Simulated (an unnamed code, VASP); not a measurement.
## Cu2O in VASP and in the unnamed code

File INCAR:

```
PREC = Accurate
ENCUT = 600
EDIFF = 1E-6
ISMEAR = 0
SIGMA = 0.05
LREAL = False
LASPH = True
NELM = 200
ALGO = Normal
ISIF = 2
LWAVE = False
LCHARG = False
MAGMOM = 0 0 0 0 0 0 0 0 0 0 0 0 0 0 0 0 0 0
LORBIT = 11
LSORBIT = True
GGA_COMPAT = False
LORBMOM = True
LMAXMIX = 4
GGA = PE
NBANDS = 72
```

KPOINTS

```
Automatic mesh
0
Gamma
  8 8 8
```

Contents of POSCAR:

```
Cu2O
1.0
    4.2986203550      0.0000000000      0.0000000000
    0.0000000000      4.2986203550      0.0000000000
    0.0000000000      0.0000000000      4.2986203550
Cu O
4 2
Direct
    0.2500000000      0.2500000000      0.2500000000
    0.2500000000      0.7500000000      0.7500000000
    0.7500000000      0.7500000000      0.2500000000
    0.7500000000      0.2500000000      0.7500000000
    0.0000000000      0.0000000000      0.0000000000
    0.5000000000      0.5000000000      0.5000000000
```

Input for the unnamed code:

```yaml
crystal:
  lattice:
    - [4.298620355, 0.0, 0.0]
    - [0.0, 4.298620355, 0.0]
    - [0.0, 0.0, 4.298620355]
  atoms:
    - { symbol: Cu, position: [0.25, 0.25, 0.25] }
    - { symbol: Cu, position: [0.25, 0.75, 0.75] }
    - { symbol: Cu, position: [0.75, 0.75, 0.25] }
    - { symbol: Cu, position: [0.75, 0.25, 0.75] }
    - { symbol: O, position: [0.0, 0.0, 0.0] }
    - { symbol: O, position: [0.5, 0.5, 0.5] }
basis:
  ecutwfc: 420
  ecutrho_ratio: 4
kpoints:
  mp_grid: { grid: [8, 8, 8] }
  band_path:
    path:
      - [[0.0, 0.0, 0.0], [0.0, 0.5, 0.0], [0.5, 0.5, 0.0], [0.0, 0.0, 0.0], [0.5, 0.5, 0.5], [0.0, 0.5, 0.0]]
      - [[0.5, 0.5, 0.5], [0.5, 0.5, 0.0]]
    npoints: 10
hamiltonian:
  xc: pbe
scf:
  occupations: { method: gaussian, width: 0.05 }
  n_extra_bands: 52
output:
  forces: true
  stress: true
  eigenvalues: true
  populations: true
  dos: { projected: true, de: 0.02, nscf_kmesh: { grid: [12, 12, 12] } }
  bader: false
  write_density: true
  write_potential: true
  elf: true
  volumetric_format: npy
magnetization:
  noncollinear: true
  spin_orbit: true
checkpoint:
  read: start.run
  write: ck
  compress: false
  write_wavefunctions: false
  write_every: 100000
```

Alike in both runs: task single point; functional PBE; k mesh 8 × 8 × 8; occupations gaussian, width 0.05 eV; non-collinear spin, spin-orbit coupling.

|  | VASP | unnamed code |
| --- | --- | --- |
| version | VASP 6.6.1 | unnamed code |
| potentials or method | VASP PAW PBE potentials, release 64 (Cu, O) | plane waves, PAW |
| plane-wave cutoff (eV) | 600 | 420 |
| valence electrons in the cell | 56 | 88 |

|  | VASP | unnamed code | unnamed code less VASP |
| --- | --- | --- | --- |
| pressure (GPa) | 0.8 | 0.0 | -0.79 |

VASP's potentials hold 56 valence electrons a cell and the unnamed code's 88, so a difference there can come from the potentials and not from the codes.

How long it took:

- unnamed code: 84 s of wall time on 4 threads of an Intel Xeon Platinum 8488C (Sapphire Rapids), started by `dft run input.yaml --threads 4 --pin off --max-ram 7168MiB --backend cpu --events-out ev --progress --plain --runs-dir out`.

Each run was timed once on a shared host, so it is rough. A run may also have computed things that aren't shown. The unnamed code was a development build. These times show the scale of the cost.
